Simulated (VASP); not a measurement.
A run of VASP 6.6.1:

File INCAR:

```
  ALGO = Normal
  EDIFF = 1E-6
  ENCUT = 600
  GGA = PS
  GGA_COMPAT = F
  ISIF = 2
  ISMEAR = -1
  ISPIN = 2
  LASPH = T
  LCHARG = F
  LMAXMIX = 4
  LORBIT = 11
  LREAL = F
  LWAVE = F
  MAGMOM = 1
  NBANDS = 15
  NELM = 200
  PREC = Accurate
  SIGMA = 0.1
```

KPOINTS

```
k-points
0
Gamma
  10 10 10
```

File POSCAR:

```
Ni
1.0
    0.0000000000      1.7334634896      1.7334634896
    1.7334634896      0.0000000000      1.7334634896
    1.7334634896      1.7334634896      0.0000000000
Ni
1
Direct
    0.0000000000      0.0000000000      0.0000000000
```

Potentials or basis: VASP PAW PBE potentials, release 64 (Ni).

The run is started by

```bash
$ cat potpaw_PBE.64/Ni/POTCAR > POTCAR
$ mpirun -np 1 vasp_std > vasp.out
```

Hardware: 1 thread of Intel(R) Xeon(R) Processor (Emerald Rapids), on a shared host.

Problem. How long does it take, and how much memory?

Solution. Run time: 25 s on 1 thread of Intel(R) Xeon(R) Processor (Emerald Rapids), on a shared host, peak memory 0.14 GiB. Counts: scf iterations 13, k points 47.
